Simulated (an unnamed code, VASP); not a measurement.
MnNi3: VASP beside the unnamed code

The input INCAR:

```
  ALGO = Normal
  EDIFF = 1E-8
  ENCUT = 520
  GGA_COMPAT = F
  ISIF = 2
  ISMEAR = 0
  ISPIN = 2
  LASPH = T
  LCHARG = F
  LEFG = T
  LMAXMIX = 4
  LORBIT = 11
  LREAL = F
  LWAVE = F
  MAGMOM = 2.98 0.51 0.51 0.51
  NBANDS = 34
  NELM = 200
  PREC = Accurate
  SIGMA = 0.05
```

KPOINTS

```
k-points
0
Gamma
  12 12 12
```

The input POSCAR:

```
MnNi3
1.0
    3.5930000000      0.0000000000      0.0000000000
    0.0000000000      3.5930000000      0.0000000000
    0.0000000000      0.0000000000      3.5930000000
Mn Ni
1 3
Direct
    0.0000000000      0.0000000000      0.0000000000
    0.0000000000      0.5000000000      0.5000000000
    0.5000000000      0.0000000000      0.5000000000
    0.5000000000      0.5000000000      0.0000000000
```

Input for the unnamed code:

```yaml
crystal:
  lattice:
    - [3.593, 0.0, 0.0]
    - [0.0, 3.593, 0.0]
    - [0.0, 0.0, 3.593]
  atoms:
    - { symbol: Mn, position: [0.0, 0.0, 0.0], spin: 2.98 }
    - { symbol: Ni, position: [0.0, 0.5, 0.5], spin: 0.51 }
    - { symbol: Ni, position: [0.5, 0.0, 0.5], spin: 0.51 }
    - { symbol: Ni, position: [0.5, 0.5, 0.0], spin: 0.51 }
basis:
  ecutwfc: 420
  ecutrho_ratio: 4
kpoints:
  mp_grid: { grid: [12, 12, 12] }
hamiltonian:
  xc: lda
scf:
  occupations: { method: gaussian, width: 0.05 }
output:
  forces: true
  stress: true
  eigenvalues: true
  populations: true
  efg:
    contact_densities: true
    quadrupole_moments_barn: { Ni: 0.162, Mn: 0.33 }
magnetization:
  spin_polarized: true
```

Alike in both runs: task electric field gradients; functional LDA; k mesh 12 × 12 × 12; occupations gaussian, width 0.05 eV; collinear spin.

```csv
,VASP,unnamed code
version,VASP 6.6.1,unnamed code
potentials or method,"VASP PAW LDA potentials, release 64 (Mn_pv, Ni)","scalar-relativistic, plane waves, PAW"
plane-wave cutoff (eV),520,420
valence electrons in the cell,43,69
```

The unnamed code gave:

- gap on the k mesh at the Fermi level (eV): none
- pressure (GPa): -20.3
- net moment per atom (μB): 1.18
- size of the moment on the site where the two differ most (μB): 0.54
- size of Vzz on the site where it differs most (V/Å²): 3.4

Task: What did VASP give for the same quantities?

Result: gap on the k mesh at the Fermi level (eV): none; pressure (GPa): -20.4; net moment per atom (μB): 1.16; size of the moment on the site where the two differ most (μB): 0.49; size of Vzz on the site where it differs most (V/Å²): 0.8.

LDA's correlation is that of Perdew and Zunger in VASP and of Perdew and Wang (1992) in the unnamed code. Site moments also hang on the region over which each program counts them. A gap of «none» marks a metal or a gap that the smearing closes. VASP's potentials hold 43 valence electrons a cell and the unnamed code's 69, so a difference there can come from the potentials and not from the codes.

How long it took:

- unnamed code: 12 s of wall time on 2 threads of an Intel Xeon 6975P-C (Granite Rapids), started by `dft run input.yaml --threads 2 --pin off --max-ram 5120MiB --backend cpu --events-out ev --progress --plain --runs-dir out`.

Each run was timed once on a host shared with other jobs, which can slow it. A time includes anything else that the run computed. The unnamed code was a development build.
